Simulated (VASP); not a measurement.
# Sc2SnS4 (I-4) in VASP: single point with r2SCAN+rVV10

Aim: the single point of Sc2SnS4 with r2SCAN+rVV10.

Everything below comes from runs of VASP 6.6.1. Logs are shortened: lines on timing, memory, paths and dates and some standing lists are left out, and cuts for length are marked.

### 1 The cell of the first run

Symmetry: I-4, No. 82, tetragonal system. Conventional cell: a = 6.654 Å, b = 6.654 Å, c = 7.727 Å, α = 90.00°, β = 90.00°, γ = 90.00°. Within 3.2 Å of Sc (site symmetry -4) lie 4 S at 2.45 Å. Within 3.2 Å of Sc (site symmetry -4) lie 4 S at 2.46 Å. Within 3.9 Å of Sn (site symmetry -4) lie 8 S at 2.86 to 3.39 Å and 6 Sc at 3.85 to 3.86 Å. Within 3.2 Å of S (site symmetry 1) lie 2 Sc at 2.45 to 2.46 Å and 1 Sn at 2.86 Å.

### 2 Single point, r2SCAN+rVV10

Contents of POSCAR:

```
Sc2SnS4
1.0
   -3.3271494295      3.3271494295      3.8636610826
    3.3271494295     -3.3271494295      3.8636610826
    3.3271494295      3.3271494295     -3.8636610826
Sc Sn S
2 1 4
Direct
    0.5000000000      0.5000000000      0.0000000000
    0.2500000000      0.7500000000      0.5000000000
    0.0000000000      0.0000000000      0.0000000000
    0.1175694679      0.1148232296      0.5490579488
    0.5657652808      0.5685115190      0.4509420512
    0.4314884810      0.8824305321      0.9972537618
    0.8851767704      0.4342347192      0.0027462382
```

Contents of INCAR.step1:

```
SYSTEM = Sc2SnS4
PREC = Accurate
ENCUT = 520
ISMEAR = -1
SIGMA = 0.03
LREAL = .False.
LASPH = .True.
NELM = 80
NBANDS = 39
GGA = PE
ALGO = Normal
EDIFF = 1E-4
LWAVE = .True.
LCHARG = .False.
```

Contents of INCAR.step2:

```
SYSTEM = Sc2SnS4
PREC = Accurate
ENCUT = 520
EDIFF = 1E-6
ISMEAR = -1
SIGMA = 0.03
LREAL = .False.
LASPH = .True.
NELM = 80
ALGO = Normal
ISIF = 2
LWAVE = .False.
LCHARG = .False.
METAGGA = R2SCAN
LMIXTAU = .True.
LUSE_VDW = .True.
IVDW_NL = 2
BPARAM = 11.95
CPARAM = 0.0093
NBANDS = 39
ISTART = 1
```

Contents of KPOINTS:

```
regular mesh
0
Gamma
  6 6 6
  0 0 0
```

Potentials or basis: VASP PAW PBE potentials, release 64 (Sc_sv, Sn_d, S).

Launch:

```
cat potpaw_PBE.64/Sc_sv/POTCAR potpaw_PBE.64/Sn_d/POTCAR potpaw_PBE.64/S/POTCAR > POTCAR
cp INCAR.step1 INCAR
mpirun -np 1 vasp_std > vasp.out
cp INCAR.step2 INCAR
mpirun -np 1 vasp_std > vasp.out
```

OUTCAR:

```text
SYSTEM = Sc2SnS4
   PREC = Accurate
   ENCUT = 520
   EDIFF = 1E-6
   ISMEAR = -1
   LREAL = .False.
   LASPH = .True.
   NELM = 80
   ISIF = 2
   METAGGA = R2SCAN
   IVDW_NL = 2
   BPARAM = 11.95
   ISTART = 1

 ion  position               nearest neighbor table
   1  0.500  0.500  0.000-   6 2.45   4 2.45   7 2.45   5 2.45
   2  0.250  0.750  0.500-   4 2.46   5 2.46   7 2.46   6 2.46
   3  0.000  0.000  0.000-   4 2.86   5 2.86   7 2.86   6 2.86
   4  0.118  0.115  0.549-   1 2.45   2 2.46   3 2.86
   5  0.566  0.569  0.451-   1 2.45   2 2.46   3 2.86
   6  0.431  0.882  0.997-   1 2.45   2 2.46   3 2.86
   7  0.885  0.434  0.003-   1 2.45   2 2.46   3 2.86

  LATTYP: Found a body centered tetragonal cell.
 ALAT       =     6.6542988590
 C/A-ratio  =     1.1612526472

  Lattice vectors:

 A1 = (  -3.3271494295,   3.3271494295,   3.8636610826)
 A2 = (   3.3271494295,  -3.3271494295,   3.8636610826)
 A3 = (   3.3271494295,   3.3271494295,  -3.8636610826)

Analysis of symmetry for initial positions (statically):
=====================================================================
 Subroutine PRICEL returns:
 Original cell was already a primitive cell.

 Routine SETGRP: Setting up the symmetry group for a
 body centered tetragonal supercell.

 Subroutine GETGRP returns: Found  4 space group operations
 (whereof  4 operations were pure point group operations)
 out of a pool of 16 trial point group operations.

The static configuration has the point symmetry S_4 .

Analysis of symmetry for dynamics (positions and initial velocities):
=====================================================================
 Subroutine PRICEL returns:
 Original cell was already a primitive cell.

 Routine SETGRP: Setting up the symmetry group for a
 body centered tetragonal supercell.

 Subroutine GETGRP returns: Found  4 space group operations
 (whereof  4 operations were pure point group operations)
 out of a pool of 16 trial point group operations.

The dynamic configuration has the point symmetry S_4 .

 Subroutine INISYM returns: Found  4 space group operations
 (whereof  4 operations are pure point group operations),
 and found     1 'primitive' translations

----------------------------------------------------------------------------------------

                                     Primitive cell

  volume of cell :     171.0817

  direct lattice vectors                    reciprocal lattice vectors
    -3.327149429  3.327149429  3.863661083     0.000000000  0.150278793  0.129410937
     3.327149429 -3.327149429  3.863661083     0.150278793  0.000000000  0.129410937
     3.327149429  3.327149429 -3.863661083     0.150278793  0.150278793  0.000000000

  length of vectors
     6.088326832  6.088326832  6.088326832     0.198320211  0.198320211  0.212526307

  position of ions in fractional coordinates (direct lattice)
     0.500000000  0.500000000  0.000000000
     0.250000000  0.750000000  0.500000000
     0.000000000  0.000000000  0.000000000
     0.117569468  0.114823230  0.549057949
     0.565765281  0.568511519  0.450942051
     0.431488481  0.882430532  0.997253762
     0.885176770  0.434234719  0.002746238

  ion indices of the primitive-cell ions
   primitive index   ion index
                 1           1
                 2           2
                 3           3
                 4           4
                 5           5
                 6           6
                 7           7

----------------------------------------------------------------------------------------

 KPOINTS: regular mesh

Automatic generation of k-mesh.
 Grid dimensions read from file:
 generate k-points for:    6    6    6

 Generating k-lattice:

  Cartesian coordinates                     Fractional coordinates (reciprocal lattice)
     0.000000000  0.025046465  0.021568489     0.166666667  0.000000000  0.000000000
     0.025046465  0.000000000  0.021568489     0.000000000  0.166666667  0.000000000
     0.025046465  0.025046465  0.000000000     0.000000000  0.000000000  0.166666667

  Length of vectors
     0.033053369  0.033053369  0.035421051

  Shift w.r.t. Gamma in fractional coordinates (k-lattice)
     0.000000000  0.000000000  0.000000000

 Subroutine IBZKPT returns following result:
 ===========================================

 Found     36 irreducible k-points:

 Following reciprocal coordinates:
            Coordinates               Weight
  0.000000  0.000000  0.000000      1.000000
  0.166667  0.000000  0.000000      8.000000
  0.333333  0.000000 -0.000000      8.000000
  0.500000  0.000000  0.000000      4.000000
  0.166667  0.166667  0.000000      8.000000
  0.333333  0.166667 -0.000000      8.000000
[... 16 lines left out ...]
 -0.333333  0.333333 -0.166667      4.000000
 -0.166667  0.333333  0.166667      8.000000
 [... further k-points ...]
   k-points           NKPTS =     36   k-points in BZ     NKDIM =     36   number of bands    NBANDS=     39
   number of dos      NEDOS =    301   number of ions     NIONS =      7
   total plane-waves  NPLWV = 110592
   dimension x,y,z NGX =    48 NGY =   48 NGZ =   48
   dimension x,y,z NGXF=    96 NGYF=   96 NGZF=   96
   ions per type =               2   1   4
   NGX,Y,Z   is equivalent  to a cutoff of  13.11, 13.11, 13.11 a.u.
   NGXF,Y,Z  is equivalent  to a cutoff of  26.21, 26.21, 26.21 a.u.
 SYSTEM =  Sc2SnS4
   PREC   = accura    normal or accurate (medium, high low for compatibility)
   ISTART =      1    job   : 0-new  1-cont  2-samecut
   ICHARG =      0    charge: 1-file 2-atom 10-const
   ISPIN  =      1    spin polarized calculation?
   LNONCOLLINEAR =      F non collinear calculations
   LSORBIT =      F    spin-orbit coupling
   LASPH  =      T    aspherical Exc in radial PAW
   ENCUT  =  520.0 eV  38.22 Ry    6.18 a.u.  11.32 11.32 11.32*2*pi/ulx,y,z
   NELM   =     80;   NELMIN=  2; NELMDL=  0     # of ELM steps
   EDIFF  = 0.1E-05   stopping-criterion for ELM
   LREAL  =      F    real-space projection
   EDIFFG = 0.1E-04   stopping-criterion for IOM
   NSW    =      0    number of steps for IOM
   IBRION =     -1    ionic relax: 0-MD 1-quasi-New 2-CG
   NFREE  =      0    steps in history (QN), initial steepest desc. (CG)
   ISIF   =      2    stress and relaxation
   ISYM   =      2    0-nonsym 1-usesym 2-fastsym
   POTIM  = 0.5000    time-step for ionic-motion
   TEBEG  =    0.0;   TEEND  =   0.0 temperature during run
   PSTRESS=    0.0 pullay stress
   NELECT =      60.0000    total number of electrons
   NUPDOWN=      -1.0000    fix difference up-down
   EMIN   =  10.00;   EMAX   =-10.00  energy-range for DOS
   EFERMI =   0.00;   METHOD = LEGACY
   ISMEAR =    -1;   SIGMA  =   0.03  broadening in eV -4-tet -1-fermi 0-gaus
   EFERMI_NEDOS =   21; number of points for ismear=-14 and -15
   IALGO  =     38    algorithm
   IMIX   =      4    mixing-type and parameters
     AMIX     =   0.40;   BMIX     =  1.00
     AMIX_MAG =   1.60;   BMIX_MAG =  1.00
  volume/ion in A,a.u.               =      24.44       164.93
  Fermi-wavevector in a.u.,A,eV,Ry     =   1.154491  2.181672 18.134531  1.332850
  Thomas-Fermi vector in A             =   2.291127
   LORBIT       =      0    0 simple, 1 ext, 2 COOP (PROOUT), +10 PAW based schemes
   METAGGA = R2SCAN    functional components
   LHFCALC =     F    Hartree Fock is set to
   AEXX    =    0.0000 exact exchange contribution
   IVDW_NL    =     2    kernel type
   BPARAM     =11.9500
   IVDW    =     0    specifies the selected vdW correction
   LEPSILON=     F    determine dielectric tensor
   LRPA    =     F    only Hartree local field effects (RPA)
 non-spin polarized calculation
  energy-cutoff  :      520.00
  volume of cell :      171.08
 maximum number of plane-waves:      4642
 NGX is ok and might be reduce to    48

 number of electron      59.9999994 magnetization

 Free energy of the ion-electron system (eV)
  ---------------------------------------------------
  ext. energy  EPLUGINS =         0.00000000
  ---------------------------------------------------
  free energy    TOTEN  =       -87.65917821 eV

  energy without entropy =      -87.65917821  energy(sigma->0) =      -87.65917821

 E-fermi :   3.9763     XC(G=0):  -9.7473

 val. band max:        3.3511089725   @ k =   0.5000   0.5000   0.5000
 cond. band min:       5.0350648609   @ k =   0.5000   0.0000   0.0000
 fundamental gap:      1.6839558884
 Fermi energy:         3.9763195136

 k-point     1 :       0.0000    0.0000    0.0000
  band No.  band energies     occupation
      1     -48.0533      2.00000
      2     -47.8640      2.00000
      3     -25.8381      2.00000
      4     -25.6835      2.00000
      5     -25.6835      2.00000
      6     -25.6005      2.00000
[... 31 lines left out ...]
     38       7.0070      0.00000
     39       7.0129      0.00000

 k-point     2 :       0.1667    0.0000    0.0000
  band No.  band energies     occupation
      1     -48.0533      2.00000
      2     -47.8641      2.00000
      3     -25.8382      2.00000
      4     -25.6838      2.00000
      5     -25.6837      2.00000
      6     -25.5999      2.00000
[... 31 lines left out ...]
     38       7.0518      0.00000
     39       7.1548      0.00000

 k-point     3 :       0.3333    0.0000   -0.0000
  band No.  band energies     occupation
      1     -48.0533      2.00000
      2     -47.8641      2.00000
      3     -25.8383      2.00000
      4     -25.6844      2.00000
      5     -25.6841      2.00000
      6     -25.5988      2.00000
[... 31 lines left out ...]
     38       7.1993      0.00000
     39       7.5073      0.00000

 k-point     4 :       0.5000    0.0000    0.0000
  band No.  band energies     occupation
      1     -48.0533      2.00000
      2     -47.8641      2.00000
      3     -25.8383      2.00000
      4     -25.6847      2.00000
      5     -25.6843      2.00000
      6     -25.5982      2.00000
[... 31 lines left out ...]
     38       7.1470      0.00000
     39       7.4911      0.00000
[... 754 lines left out ...]
     38       7.2230      0.00000
     39       7.2499      0.00000

 k-point    23 :      -0.3333    0.3333   -0.1667
  band No.  band energies     occupation
      1     -48.0533      2.00000
      2     -47.8641      2.00000
      3     -25.8384      2.00000
      4     -25.6857      2.00000
      5     -25.6832      2.00000
      6     -25.5975      2.00000
[... 31 lines left out ...]
     38       7.1839      0.00000
     39       7.3478      0.00000

 k-point    24 :      -0.1667    0.3333    0.1667
  band No.  band energies     occupation
      1     -48.0533      2.00000
      2     -47.8641      2.00000
      3     -25.8383      2.00000
      4     -25.6847      2.00000
      5     -25.6843      2.00000
      6     -25.5982      2.00000
[... 31 lines left out ...]
     38       7.2545      0.00000
     39       7.4479      0.00000

 [... further k-points ...]
[... 5 lines left out ...]
  --------------------------------------------------------------------------------------
  -------------------------------------------------------------------------------------
  Total        0.3459126      0.3459126      0.1383499     -0.0000113      0.0000000      0.0000000
  in kB        3.2394655      3.2394655      1.2956442     -0.0001058      0.0000000      0.0000000
  external PRESSURE =       2.5915251 kB  Pullay stress =       0.0000000 kB

 VOLUME and BASIS-vectors are now :
 -----------------------------------------------------------------------------
  energy-cutoff  :      520.00
  volume of cell :      171.08
      direct lattice vectors                 reciprocal lattice vectors
    -3.327149429  3.327149429  3.863661083     0.000000000  0.150278793  0.129410937
     3.327149429 -3.327149429  3.863661083     0.150278793  0.000000000  0.129410937
     3.327149429  3.327149429 -3.863661083     0.150278793  0.150278793  0.000000000

 POSITION                                       TOTAL-FORCE (eV/Angst)
 -----------------------------------------------------------------------------------
      0.00000      0.00000      3.86366         0.000000      0.000000     -0.000000
      3.32715      0.00000      1.93183         0.000000      0.000000     -0.000000
      0.00000      0.00000      0.00000         0.000000      0.000000     -0.000000
      1.81766      1.83593     -1.22349         0.010430     -0.048365     -0.010806
      1.50949      1.49121      2.64017        -0.010430      0.048365     -0.010806
      4.81836      1.81766      1.22349         0.048365      0.010430      0.010806
     -1.49121      1.50949      5.08715        -0.048365     -0.010430      0.010806
 -----------------------------------------------------------------------------------
    total drift:                               -0.000011     -0.000011      0.000001

  FREE ENERGIE OF THE ION-ELECTRON SYSTEM (eV)
  ---------------------------------------------------
  free  energy   TOTEN  =       -87.6591782070 eV

  energy  without entropy=      -87.6591782070  energy(sigma->0) =      -87.65917821
```

Run time: 23 min. Hardware: 1 thread of Intel Xeon Platinum 8259CL at 2.50GHz (Skylake/Cascade Lake), shared host; peak memory 0.89 GiB.

Results:

| Property | Result |
| --- | --- |
| Free energy | -87.6592 eV |
| Pressure | 0.3 GPa |
| Largest force | 0.051 eV/Å |
| Band gap on the k mesh | 1.68 eV (least direct gap 1.95 eV) |

Forces on the atoms (eV/Å):
```
Sc   0.000  0.000  0.000
Sc   0.000  0.000  0.000
Sn   0.000  0.000  0.000
S    0.010 -0.048 -0.011
S   -0.010  0.048 -0.011
S    0.048  0.010  0.011
S   -0.048 -0.010  0.011
```

Levels at points of the mesh, in eV from the valence-band top:
| k point | band 27 | band 28 | band 29 | band 30 | band 31 | band 32 | band 33 | band 34 |
| --- | --- | --- | --- | --- | --- | --- | --- | --- |
| (0.00, 0.00, 0.00) | -1.38 | -1.38 | -1.27 | -0.95 | 2.11 | 2.78 | 2.82 | 2.86 |
| (0.50, 0.00, 0.00) | -1.58 | -1.37 | -1.27 | -0.36 | 1.68 | 2.14 | 2.45 | 2.60 |
| (0.50, 0.50, 0.00) | -1.64 | -1.51 | -0.97 | -0.42 | 2.02 | 2.21 | 2.51 | 2.66 |
| (0.50, 0.50, 0.50) | -1.32 | -0.98 | -0.98 | 0.00 | 1.95 | 2.40 | 2.40 | 2.59 |

Caveat: the PAW data sets were made with another functional, which shifts forces and pressure a little; spin-orbit coupling is left out, which moves the levels of the heavy elements. A k mesh can miss the band edges.
